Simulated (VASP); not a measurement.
# Sn (I4_1/amd) in VASP: vibrations by perturbation theory with PBE

Aim: the vibrations by perturbation theory of Sn with PBE.

All numbers are computed with VASP 6.6.1; they aren't measurements. Logs are shortened: lines on timing, memory, paths and dates and some standing lists are left out, and cuts for length are marked.

## (1) The cell of the first run

It takes space group I4_1/amd (No. 141, tetragonal). The conventional cell has a = 5.839 Å, b = 5.839 Å, c = 3.188 Å, α = 90.00°, β = 90.00°, γ = 90.00°. Within 4.0 Å of Sn (site symmetry -4m2) lie 10 Sn at 3.03 to 3.77 Å.

## (2) Vibrations by perturbation theory, PBE

Contents of INCAR:

```
SYSTEM = Sn
  ALGO = Normal
  EDIFF = 1E-8
  ENCUT = 500
  GGA = PE
  GGA_COMPAT = .False.
  IBRION = 8
  ISIF = 2
  ISMEAR = -1
  LASPH = .True.
  LCHARG = .True.
  LREAL = .False.
  LWAVE = .False.
  NELM = 120
  NSW = 1
  PREC = Accurate
  SIGMA = 0.1
```

Contents of KPOINTS:

```
k-points
0
Gamma
  10 10 10
  0 0 0
```

Contents of POSCAR:

```
Sn
1.0
   -2.9196440000      2.9196440000      1.5938000000
    2.9196440000     -2.9196440000      1.5938000000
    2.9196440000      2.9196440000     -1.5938000000
Sn
2
Direct
    0.0000000000      0.0000000000      0.0000000000
    0.7500000000      0.2500000000      0.5000000000
```

Potentials or basis: VASP PAW PBE potentials, release 64 (Sn_d).

The run is started by

```bash
$ cat potpaw_PBE.64/Sn_d/POTCAR > POTCAR
$ mpirun -np 1 vasp_std > vasp.out
```

OUTCAR:

```text
SYSTEM = Sn
   EDIFF = 1E-8
   ENCUT = 500
   GGA = PE
   IBRION = 8
   ISIF = 2
   ISMEAR = -1
   LASPH = .True.
   LREAL = .False.
   NELM = 120
   NSW = 1
   PREC = Accurate

 ion  position               nearest neighbor table
   1  0.000  0.000  0.000-   2 3.03   2 3.03   2 3.03   2 3.03
   2  0.750  0.250  0.500-   1 3.03   1 3.03   1 3.03   1 3.03

  LATTYP: Found a body centered tetragonal cell.
 ALAT       =     5.8392880000
 C/A-ratio  =     0.5458884713

  Lattice vectors:

 A1 = (  -2.9196440000,   2.9196440000,   1.5938000000)
 A2 = (   2.9196440000,  -2.9196440000,   1.5938000000)
 A3 = (   2.9196440000,   2.9196440000,  -1.5938000000)

Analysis of symmetry for initial positions (statically):
=====================================================================
 Subroutine PRICEL returns:
 Original cell was already a primitive cell.

 Routine SETGRP: Setting up the symmetry group for a
 body centered tetragonal supercell.

 Subroutine GETGRP returns: Found 16 space group operations
 (whereof  8 operations were pure point group operations)
 out of a pool of 16 trial point group operations.

The static configuration has the point symmetry D_2d.
 The point group associated with its full space group is D_4h.

Analysis of symmetry for dynamics (positions and initial velocities):
=====================================================================
 Subroutine PRICEL returns:
 Original cell was already a primitive cell.

 Routine SETGRP: Setting up the symmetry group for a
 body centered tetragonal supercell.

 Subroutine GETGRP returns: Found 16 space group operations
 (whereof  8 operations were pure point group operations)
 out of a pool of 16 trial point group operations.

The dynamic configuration has the point symmetry D_2d.
 The point group associated with its full space group is D_4h.

 Subroutine INISYM returns: Found 16 space group operations
 (whereof  8 operations are pure point group operations),
 and found     1 'primitive' translations
[... 669 lines left out ...]
  energy-cutoff  :      500.00
  volume of cell :       54.34
      direct lattice vectors                 reciprocal lattice vectors
    -2.919644000  2.919644000  1.593800000     0.000000000  0.171253756  0.313715648
     2.919644000 -2.919644000  1.593800000     0.171253756  0.000000000  0.313715648
     2.919644000  2.919644000 -1.593800000     0.171253756  0.171253756  0.000000000

 POSITION                                       TOTAL-FORCE (eV/Angst)
 -----------------------------------------------------------------------------------
      0.00000      0.00000      0.00000         0.000000     -0.000000     -0.000000
      0.00000      2.91964      0.79690        -0.000000      0.000000      0.000000
 -----------------------------------------------------------------------------------
    total drift:                                0.000000     -0.000000      0.000000

  FREE ENERGIE OF THE ION-ELECTRON SYSTEM (eV)
  ---------------------------------------------------
  free  energy   TOTEN  =        -7.6072887207 eV

  energy  without entropy=       -7.5765714762  energy(sigma->0) =       -7.59193010

[... ionic steps 2 to 3 ...]

--------------------------------------- Ionic step        4  -------------------------------------------

------------------------ aborting loop because EDIFF is reached ----------------------------------------

[... ionic steps 5 to 5 ...]

--------------------------------------- Ionic step        6  -------------------------------------------

 Free energy of the ion-electron system (eV)
  ---------------------------------------------------
  ---------------------------------------------------
  free energy    TOTEN  =        -0.20993928 eV

  energy without entropy =       -0.20993928

------------------------ aborting loop because EDIFF is reached ----------------------------------------

 INTERNAL STRAIN TENSOR  FOR ION    1  DIRECTION 3   (eV/Angst):
 -----------------------------------------------------------------------------
    -2.68813  0.00000  0.00000
     0.00000  2.68793  0.00000
     0.00000  0.00000 -0.00517

 INTERNAL STRAIN TENSOR FOR ION    2 for displacements in x,y,z  (eV/Angst):
          X           Y           Z          XY          YZ          ZX
  --------------------------------------------------------------------------------
  x     0.00000     0.00000     0.00000     0.00000     0.00000     2.31131
  y     0.00000     0.00000     0.00000     0.00000    -2.15976     0.00000
  z     2.68803    -2.68803     0.00000     0.00000     0.00000     0.00000

 SECOND DERIVATIVES (NOT SYMMETRIZED)
 ------------------------------------
               1X          1Y          1Z          2X          2Y          2Z
  1X    -3.930103    0.000000    0.000000    3.930103    0.000000    0.000000
  1Y     0.000000   -3.930103    0.000000    0.000000    3.930103    0.000000
  1Z     0.000000    0.000000   -0.404645    0.000000    0.000000    0.404645
  2X     3.930103    0.000000    0.000000   -3.930103    0.000000    0.000000
  2Y     0.000000    3.930103    0.000000    0.000000   -3.930103    0.000000
  2Z     0.000000    0.000000    0.404645    0.000000    0.000000   -0.404645

 Eigenvectors and eigenvalues of the dynamical matrix
 ----------------------------------------------------

   1 f  =    4.022759 THz    25.275743 2PiTHz  134.184811 cm-1    16.636789 meV
             X         Y         Z           dx          dy          dz
      0.000000  0.000000  0.000000     0.707107    0.000000    0.000000
      0.000000  2.919644  0.796900    -0.707107    0.000000    0.000000
[... 16 lines left out ...]
   5 f  =    0.000000 THz     0.000000 2PiTHz    0.000000 cm-1     0.000000 meV
             X         Y         Z           dx          dy          dz
      0.000000  0.000000  0.000000     0.707107    0.000000    0.000000
      0.000000  2.919644  0.796900     0.707107    0.000000    0.000000

   6 f/i=    0.000000 THz     0.000000 2PiTHz    0.000001 cm-1     0.000000 meV
             X         Y         Z           dx          dy          dz
      0.000000  0.000000  0.000000     0.000000    0.695073    0.129897
      0.000000  2.919644  0.796900     0.000000    0.695073    0.129897

--------------------------------------------------------------------------------------------------------

 ELASTIC MODULI CONTR FROM IONIC RELAXATION (kBar)
 Direction    XX          YY          ZZ          XY          YZ          ZX
 --------------------------------------------------------------------------------
 XX        -526.4436    526.4436      0.0000      0.0000      0.0000     -0.0000
 YY         526.4436   -526.4436      0.0000      0.0000     -0.0000      0.0000
 ZZ           0.0000      0.0000      0.0000      0.0000      0.0000      0.0000
 XY           0.0000      0.0000      0.0000      0.0000      0.0000      0.0000
 YZ           0.0000     -0.0000      0.0000      0.0000    -34.9917     -0.0000
 ZX          -0.0000      0.0000      0.0000      0.0000     -0.0000    -40.0745
 --------------------------------------------------------------------------------
```

stdout:

```text
POSCAR found type information on POSCAR Sn
 POSCAR found :  1 types and       2 ions
 scaLAPACK will be used
 LDA part: xc-table for (Slater+PW92), standard interpolation
 POSCAR, INCAR and KPOINTS ok, starting setup
 FFT: planning ... GRIDC
 FFT: planning ... GRID_SOFT
 FFT: planning ... GRID
 WAVECAR not read
 entering main loop
 Linear response reoptimize wavefunctions to high precision
 Linear response DOF=           2
 Linear response progress:
 first order change of Fermi-energy   0.11954E-04
 force on displaced ion       1 direction 1 :  -3.930   0.000   0.000
 Linear response progress:
 first order change of Fermi-energy  -0.88061E-04
 force on displaced ion       1 direction 3 :  -0.000  -0.000  -0.405
 Linear response finished
```

It took 17 min on 1 thread of Intel Xeon 8259CL, shared host; peak memory 0.58 GiB.

What came out:

```
Highest phonon frequency at Γ : 134 cm⁻¹
```

Phonon frequencies in cm⁻¹ (negative: imaginary):
| q point | frequencies |
| --- | --- |
| (0.000, 0.000, 0.000) | 0 0 0 43 134 134 |

Caveat: the cell stands under pressure or tension, which shifts response properties; spin-orbit coupling is left out, which moves the levels of the heavy elements.
